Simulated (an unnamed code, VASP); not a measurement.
**Two plane-wave programs on Al36H2SN36**

```
Al N S H
1.0
     9.33600    0.00000    0.00000
     0.00000    9.96400    0.00000
     0.00000    0.00000   21.78850
Al N S H
36 36 1 2
Cartesian
  1.5560 0.0000 2.5000
  0.0000 2.4910 3.3984
  -0.0022 0.0578 5.2125
  1.5708 2.5340 6.0836
  1.5492 0.0482 7.9469
  0.0241 2.6439 8.5720
  1.5560 4.9820 2.5000
  0.0000 7.4730 3.3984
  -0.0019 5.0216 5.2154
  1.5521 7.5362 6.0525
  1.5128 4.9928 7.9105
  0.0012 7.6510 8.5299
  4.6680 0.0000 2.5000
  3.1120 2.4910 3.3984
  3.1120 0.0542 5.2091
  4.6526 2.5336 6.0850
  4.6752 0.0476 7.9481
  3.1103 2.4960 8.8429
  4.6680 4.9820 2.5000
  3.1120 7.4730 3.3984
  3.1121 5.0340 5.2003
  4.6720 7.5366 6.0529
  4.7106 4.9935 7.9108
  3.1117 7.6783 8.4830
  7.7800 0.0000 2.5000
  6.2240 2.4910 3.3984
  6.2261 0.0580 5.2124
  7.7803 2.5443 6.0823
  7.7797 0.0265 7.9660
  6.2013 2.6464 8.5697
  7.7800 4.9820 2.5000
  6.2240 7.4730 3.3984
  6.2257 5.0213 5.2158
  7.7799 7.5295 6.0652
  7.7808 4.9875 7.9811
  6.2233 7.6495 8.5302
  1.5560 1.8782 2.5000
  0.0000 4.3692 3.3984
  0.0017 1.9499 5.2385
  1.5698 4.4371 6.0776
  1.5754 1.9442 7.8945
  0.0083 4.4149 8.7492
  1.5560 6.8602 2.5000
  0.0000 9.3512 3.3984
  -0.0009 6.9163 5.2355
  1.5548 9.4238 6.0671
  1.5596 6.8899 7.9093
  0.0049 9.4068 8.7227
  4.6680 1.8782 2.5000
  3.1120 4.3692 3.3984
  3.1121 1.9408 5.2213
  4.6540 4.4367 6.0783
  4.6482 1.9443 7.8986
  3.1119 4.4142 8.7375
  4.6680 6.8602 2.5000
  3.1120 9.3512 3.3984
  3.1122 6.9245 5.2349
  4.6692 9.4245 6.0678
  4.6641 6.8904 7.9092
  3.1118 9.4214 8.7065
  7.7800 1.8782 2.5000
  6.2240 4.3692 3.3984
  6.2219 1.9502 5.2395
  7.7801 4.4393 6.0876
  7.7801 1.9294 7.9373
  6.2162 4.4168 8.7490
  7.7800 6.8602 2.5000
  6.2240 9.3512 3.3984
  6.2247 6.9162 5.2357
  7.7799 9.4242 6.0741
  7.7806 6.8942 7.9156
  6.2193 9.4053 8.7234
  3.0925 2.0459 11.0313
  3.0980 0.7214 10.7155
  3.1110 4.7099 9.7209
```

Alike in both runs: task single point; functional PBEsol; k mesh 1 × 1 × 1; occupations gaussian, width 0.03 eV; no spin polarisation.

```csv
,VASP,unnamed code
version,VASP 6.6.1,unnamed code
potentials or method,"VASP PAW PBE potentials, release 64 (Al, N, S, H)","scalar-relativistic, plane waves, PAW"
plane-wave cutoff (eV),520,420
valence electrons in the cell,296,296
```

```csv
,VASP,unnamed code,unnamed code less VASP
rms of the force components (eV/Å),0.583,0.585,+0.0026
```

VASP's potentials were made for PBE, not for PBEsol.

The k mesh is coarse, so the values compare programs but aren't converged.

Run times:

|  | VASP | unnamed code |
| --- | --- | --- |
| wall time | not given | 3.6 s |
| run on | 1 core | 8 threads |
| processor | Intel Xeon (Emerald Rapids) | Intel Xeon Platinum 8488C (Sapphire Rapids) |
| launch command | `mpirun -np 1 vasp_gam > vasp.out` | `dft run input.yaml --threads 8 --pin off --max-ram 15360MiB --backend cpu --events-out ev --progress --plain --runs-dir out` |

Each time is that of a single run on a shared host, so it is rough. A time includes anything else that the run computed. The unnamed code was a development build.
